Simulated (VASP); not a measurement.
# Mn3Si (P4/mmm) in VASP: settings compared

The runs below take Mn3Si through single point, with PBEsol, LDA.

All numbers are computed with VASP 6.6.1; they aren't measurements. Logs are shortened: lines on timing, memory, paths and dates and some standing lists are left out, and cuts for length are marked.

### Step 1. The cell of the first run

Symmetry: P4/mmm, No. 123, tetragonal system. Conventional cell: a = 2.791 Å, b = 2.791 Å, c = 5.684 Å, α = 90.00°, β = 90.00°, γ = 90.00°. Mn (site symmetry 4/mmm) has 12 Mn at 2.44 to 2.79 Å and 2 Si at 2.84 Å within 3.2 Å. Mn (site symmetry 4mm) has 4 Si at 2.42 Å and 10 Mn at 2.44 to 2.88 Å within 3.2 Å. Within 3.2 Å of Si (site symmetry 4/mmm) lie 10 Mn at 2.42 to 2.84 Å and 4 Si at 2.79 Å.

### Step 2. Single point, PBEsol, collinear spin, ferromagnetic start

INCAR

```
PREC = Accurate
ENCUT = 520
EDIFF = 1E-6
ISMEAR = -1
SIGMA = 0.05
LREAL = F
LASPH = T
NELM = 150
ALGO = Fast
ISIF = 2
LWAVE = F
LCHARG = F
ISPIN = 2
MAGMOM = 4 4 4 0
LORBIT = 11
LMAXMIX = 4
GGA = PS
NBANDS = 34
```

KPOINTS

```
regular mesh
0
Gamma
  10 10 5
```

POSCAR

```
Mn3Si
1.0
    2.7912010000      0.0000000000      0.0000000000
    0.0000000000      2.7912010000      0.0000000000
    0.0000000000      0.0000000000      5.6843340000
Mn Si
3 1
Direct
    0.5000000000      0.5000000000      0.0000000000
    0.0000000000      0.0000000000      0.2534490000
    0.0000000000      0.0000000000      0.7465510000
    0.5000000000      0.5000000000      0.5000000000
```

Potentials or basis: VASP PAW PBE potentials, release 64 (Mn_pv, Si).

Run with:

```console
> cat potpaw_PBE.64/Mn_pv/POTCAR potpaw_PBE.64/Si/POTCAR > POTCAR
> mpirun -np 1 vasp_std > vasp.out
```

OUTCAR:

```text
PREC = Accurate
   ENCUT = 520
   EDIFF = 1E-6
   ISMEAR = -1
   LREAL = F
   LASPH = T
   NELM = 150
   ISIF = 2
   ISPIN = 2
   LORBIT = 11
   GGA = PS

 ion  position               nearest neighbor table
   1  0.500  0.500  0.000-   2 2.44   3 2.44   2 2.44   3 2.44   2 2.44   3 2.44   2 2.44   3 2.44
                             4 2.84   4 2.84
   2  0.000  0.000  0.253-   4 2.42   4 2.42   4 2.42   4 2.42   1 2.44   1 2.44   1 2.44   1 2.44
                             3 2.80   3 2.88
   3  0.000  0.000  0.747-   4 2.42   4 2.42   4 2.42   4 2.42   1 2.44   1 2.44   1 2.44   1 2.44
                             2 2.80   2 2.88
   4  0.500  0.500  0.500-   2 2.42   3 2.42   2 2.42   3 2.42   2 2.42   3 2.42   2 2.42   3 2.42
                             1 2.84   1 2.84

  LATTYP: Found a simple tetragonal cell.
 ALAT       =     2.7912010000
 C/A-ratio  =     2.0365190468

  Lattice vectors:

 A1 = (   2.7912010000,   0.0000000000,   0.0000000000)
 A2 = (   0.0000000000,   2.7912010000,   0.0000000000)
 A3 = (   0.0000000000,   0.0000000000,   5.6843340000)

Analysis of symmetry for initial positions (statically):
=====================================================================
 Subroutine PRICEL returns:
 Original cell was already a primitive cell.

 Routine SETGRP: Setting up the symmetry group for a
 simple tetragonal supercell.

 Subroutine GETGRP returns: Found 16 space group operations
 (whereof 16 operations were pure point group operations)
 out of a pool of 16 trial point group operations.

The static configuration has the point symmetry D_4h.

Analysis of symmetry for dynamics (positions and initial velocities):
=====================================================================
 Subroutine PRICEL returns:
 Original cell was already a primitive cell.

 Routine SETGRP: Setting up the symmetry group for a
 simple tetragonal supercell.

 Subroutine GETGRP returns: Found 16 space group operations
 (whereof 16 operations were pure point group operations)
 out of a pool of 16 trial point group operations.

The dynamic configuration has the point symmetry D_4h.

Analysis of structural, dynamic, and magnetic symmetry:
=====================================================================
 Subroutine PRICEL returns:
 Original cell was already a primitive cell.

 Routine SETGRP: Setting up the symmetry group for a
 simple tetragonal supercell.

 Subroutine GETGRP returns: Found 16 space group operations
 (whereof 16 operations were pure point group operations)
 out of a pool of 16 trial point group operations.

The overall configuration has the point symmetry D_4h.

 Subroutine INISYM returns: Found 16 space group operations
 (whereof 16 operations are pure point group operations),
 and found     1 'primitive' translations

----------------------------------------------------------------------------------------

                                     Primitive cell

  volume of cell :      44.2855

  direct lattice vectors                    reciprocal lattice vectors
     2.791201000  0.000000000  0.000000000     0.358268717  0.000000000  0.000000000
     0.000000000  2.791201000  0.000000000     0.000000000  0.358268717  0.000000000
     0.000000000  0.000000000  5.684334000     0.000000000  0.000000000  0.175922105

  length of vectors
     2.791201000  2.791201000  5.684334000     0.358268717  0.358268717  0.175922105

  position of ions in fractional coordinates (direct lattice)
     0.500000000  0.500000000  0.000000000
     0.000000000  0.000000000  0.253449000
     0.000000000  0.000000000  0.746551000
     0.500000000  0.500000000  0.500000000

  ion indices of the primitive-cell ions
   primitive index   ion index
                 1           1
                 2           2
                 3           3
                 4           4

----------------------------------------------------------------------------------------

 KPOINTS: regular mesh

Automatic generation of k-mesh.
 Grid dimensions read from file:
 generate k-points for:   10   10    5

 Generating k-lattice:

  Cartesian coordinates                     Fractional coordinates (reciprocal lattice)
     0.035826872  0.000000000  0.000000000     0.100000000  0.000000000  0.000000000
     0.000000000  0.035826872  0.000000000     0.000000000  0.100000000  0.000000000
     0.000000000  0.000000000  0.035184421     0.000000000  0.000000000  0.200000000

  Length of vectors
     0.035826872  0.035826872  0.035184421

  Shift w.r.t. Gamma in fractional coordinates (k-lattice)
     0.000000000  0.000000000  0.000000000

 Subroutine IBZKPT returns following result:
 ===========================================

 Found     63 irreducible k-points:

 Following reciprocal coordinates:
            Coordinates               Weight
  0.000000  0.000000  0.000000      1.000000
  0.100000  0.000000  0.000000      4.000000
  0.200000  0.000000  0.000000      4.000000
  0.300000  0.000000  0.000000      4.000000
  0.400000  0.000000  0.000000      4.000000
  0.500000  0.000000  0.000000      2.000000
[... 16 lines left out ...]
  0.100000  0.000000  0.200000      8.000000
  0.200000  0.000000  0.200000      8.000000
 [... further k-points ...]
   k-points           NKPTS =     63   k-points in BZ     NKDIM =     63   number of bands    NBANDS=     34
   number of dos      NEDOS =    301   number of ions     NIONS =      4
   total plane-waves  NPLWV =  24192
   dimension x,y,z NGX =    24 NGY =   24 NGZ =   42
   dimension x,y,z NGXF=    48 NGYF=   48 NGZF=   84
   ions per type =               3   1
   NGX,Y,Z   is equivalent  to a cutoff of  14.29, 14.29, 12.28 a.u.
   NGXF,Y,Z  is equivalent  to a cutoff of  28.59, 28.59, 24.57 a.u.
 SYSTEM =  unknown system
   PREC   = accura    normal or accurate (medium, high low for compatibility)
   ISTART =      0    job   : 0-new  1-cont  2-samecut
   ICHARG =      2    charge: 1-file 2-atom 10-const
   ISPIN  =      2    spin polarized calculation?
   LNONCOLLINEAR =      F non collinear calculations
   LSORBIT =      F    spin-orbit coupling
   LASPH  =      T    aspherical Exc in radial PAW
   ENCUT  =  520.0 eV  38.22 Ry    6.18 a.u.   5.19  5.19 10.57*2*pi/ulx,y,z
   NELM   =    150;   NELMIN=  2; NELMDL= -5     # of ELM steps
   EDIFF  = 0.1E-05   stopping-criterion for ELM
   LREAL  =      F    real-space projection
   EDIFFG = 0.1E-04   stopping-criterion for IOM
   NSW    =      0    number of steps for IOM
   IBRION =     -1    ionic relax: 0-MD 1-quasi-New 2-CG
   NFREE  =      0    steps in history (QN), initial steepest desc. (CG)
   ISIF   =      2    stress and relaxation
   ISYM   =      2    0-nonsym 1-usesym 2-fastsym
   POTIM  = 0.5000    time-step for ionic-motion
   TEBEG  =    0.0;   TEEND  =   0.0 temperature during run
   PSTRESS=    0.0 pullay stress
   NELECT =      43.0000    total number of electrons
   NUPDOWN=      -1.0000    fix difference up-down
   EMIN   =  10.00;   EMAX   =-10.00  energy-range for DOS
   EFERMI =   0.00;   METHOD = LEGACY
   ISMEAR =    -1;   SIGMA  =   0.05  broadening in eV -4-tet -1-fermi 0-gaus
   EFERMI_NEDOS =   21; number of points for ismear=-14 and -15
   IALGO  =     68    algorithm
   IMIX   =      4    mixing-type and parameters
     AMIX     =   0.40;   BMIX     =  1.00
     AMIX_MAG =   1.60;   BMIX_MAG =  1.00
  volume/ion in A,a.u.               =      11.07        74.71
  Fermi-wavevector in a.u.,A,eV,Ry     =   1.621102  3.063439 35.755732  2.627972
  Thomas-Fermi vector in A             =   2.714933
   LORBIT       =     11    0 simple, 1 ext, 2 COOP (PROOUT), +10 PAW based schemes
   GGA     = PS    functional components
   LHFCALC =     F    Hartree Fock is set to
   AEXX    =    0.0000 exact exchange contribution
   IVDW    =     0    specifies the selected vdW correction
   LEPSILON=     F    determine dielectric tensor
   LRPA    =     F    only Hartree local field effects (RPA)
 spin polarized calculation
 RMM-DIIS sequential band-by-band and
  energy-cutoff  :      520.00
  volume of cell :       44.29
 maximum number of plane-waves:      1216
 NGX is ok and might be reduce to    24

 number of electron      43.0000000 magnetization      12.0000000

 number of electron      43.0000014 magnetization       1.1231079

 Free energy of the ion-electron system (eV)
  ---------------------------------------------------
  ext. energy  EPLUGINS =         0.00000000
  ---------------------------------------------------
  free energy    TOTEN  =       -35.98001525 eV

  energy without entropy =      -35.95706955  energy(sigma->0) =      -35.96854240

 E-fermi :  10.9490     XC(G=0): -13.5717

 val. band max:       10.9335775805   @ k =   0.2000   0.0000   0.2000
 cond. band min:      10.9494422809   @ k =   0.4000   0.0000   0.2000
 fundamental gap:      0.0158647004
 Fermi energy:        10.9490253147

 spin component 1

 k-point     1 :       0.0000    0.0000    0.0000
  band No.  band energies     occupation
      1     -38.1085      1.00000
      2     -38.0002      1.00000
      3     -38.0002      1.00000
      4     -36.6228      1.00000
      5     -36.5085      1.00000
      6     -36.5085      1.00000
[... 853 lines left out ...]
     32      20.4841      0.00000
     33      22.7328      0.00000

 [... further k-points ...]

 spin component 2

 k-point     1 :       0.0000    0.0000    0.0000
  band No.  band energies     occupation
      1     -36.9802      1.00000
      2     -36.8997      1.00000
      3     -36.8773      1.00000
      4     -36.8773      1.00000
      5     -36.8295      1.00000
      6     -36.8295      1.00000
[... 853 lines left out ...]
     32      20.5481      0.00000
     33      22.9106      0.00000

 [... further k-points ...]

 [bands above 33 left out]

------------------------ aborting loop because EDIFF is reached ----------------------------------------

  FORCE on cell =-STRESS in cart. coord.  units (eV):
  Direction    XX          YY          ZZ          XY          YZ          ZX
  --------------------------------------------------------------------------------------
  -------------------------------------------------------------------------------------
  Total       -2.8956557     -2.8956557     -2.7149343      0.0000000      0.0000000      0.0000000
  in kB     -104.7600501   -104.7600501    -98.2218448      0.0000000      0.0000000      0.0000000
  external PRESSURE =    -102.5806483 kB  Pullay stress =       0.0000000 kB

 VOLUME and BASIS-vectors are now :
 -----------------------------------------------------------------------------
  energy-cutoff  :      520.00
  volume of cell :       44.29
      direct lattice vectors                 reciprocal lattice vectors
     2.791201000  0.000000000  0.000000000     0.358268717  0.000000000  0.000000000
     0.000000000  2.791201000  0.000000000     0.000000000  0.358268717  0.000000000
     0.000000000  0.000000000  5.684334000     0.000000000  0.000000000  0.175922105

 POSITION                                       TOTAL-FORCE (eV/Angst)
 -----------------------------------------------------------------------------------
      1.39560      1.39560      0.00000         0.000000     -0.000000      0.000000
      0.00000      0.00000      1.44069        -0.000000      0.000000     -0.100784
      0.00000      0.00000      4.24365         0.000000     -0.000000      0.100784
      1.39560      1.39560      2.84217         0.000000     -0.000000      0.000000
 -----------------------------------------------------------------------------------
    total drift:                                0.000000     -0.000000     -0.000000

  FREE ENERGIE OF THE ION-ELECTRON SYSTEM (eV)
  ---------------------------------------------------
  free  energy   TOTEN  =       -35.9800152486 eV

  energy  without entropy=      -35.9570695459  energy(sigma->0) =      -35.96854240

 total charge

# of ion       s       p       d       tot
------------------------------------------
    1        0.400   6.391   5.086  11.877
    2        0.369   6.378   5.274  12.022
    3        0.369   6.378   5.274  12.022
    4        0.720   0.907   0.000   1.627
--------------------------------------------------
tot          1.859  20.055  15.634  37.548

 magnetization (x)

# of ion       s       p       d       tot
------------------------------------------
    1        0.010   0.005   1.749   1.764
    2       -0.005  -0.013  -0.327  -0.345
    3       -0.005  -0.013  -0.327  -0.345
    4        0.013   0.015   0.000   0.028
--------------------------------------------------
tot          0.012  -0.005   1.095   1.102
```

Run time: 3.5 min. Hardware: 1 thread of Intel Xeon Platinum 8259CL at 2.50GHz (Skylake/Cascade Lake), shared host; peak memory 0.26 GiB.

What came out:

```yaml
Free_energy: -35.9800 eV
Pressure: -10.3 GPa
Largest_force: 0.101 eV/Å
Net_moment: 1.12 μB per cell
Site_moments: Mn +1.76, -0.34 (each value once); Si +0.03 μB
Valence_electrons_inside_the_program's_atomic_spheres: Mn 11.88, 12.02 (each value once); Si 1.63
```

Forces in eV/Å, atoms in the order of the input:
```
Mn   0.000  0.000  0.000
Mn   0.000  0.000 -0.101
Mn   0.000  0.000  0.101
Si   0.000  0.000  0.000
```

Stress tensor (GPa, compression positive):
```
-10.48   0.00   0.00
  0.00 -10.48   0.00
  0.00   0.00  -9.82
```

Levels at points of the mesh, in eV from the Fermi level:
Spin up:
| k point | band 18 | band 19 | band 20 | band 21 | band 22 | band 23 | band 24 | band 25 | band 26 | band 27 |
| --- | --- | --- | --- | --- | --- | --- | --- | --- | --- | --- |
| (0.00, 0.00, 0.00) | -1.28 | -1.18 | -1.04 | -1.04 | 0.02 | 0.54 | 0.86 | 0.86 | 1.01 | 1.45 |
| (0.50, 0.00, 0.00) | -1.94 | -1.26 | -0.98 | -0.51 | -0.30 | 0.18 | 0.48 | 0.65 | 1.01 | 1.09 |
| (0.50, 0.50, 0.00) | -0.91 | -0.91 | -0.75 | -0.21 | -0.12 | -0.12 | 1.11 | 1.13 | 1.16 | 2.02 |
Spin down:
```
           k point  band 17  band 18  band 19  band 20  band 21  band 22  band 23  band 24  band 25  band 26
(0.00, 0.00, 0.00)    -1.34    -0.90    -0.90    -0.64    -0.31     0.12     1.14     1.14     1.24     1.41
(0.50, 0.00, 0.00)    -1.93    -1.32    -1.25    -0.74    -0.28     0.10     0.32     0.89     1.19     1.70
(0.50, 0.50, 0.00)    -0.98    -0.98    -0.74    -0.09    -0.09     0.90     0.97     1.02     1.19     1.65
```

Caveat: the cell stands under tension; the PAW data sets were made with another functional, which shifts forces and pressure a little.

(Continued in part 2 of 2.)
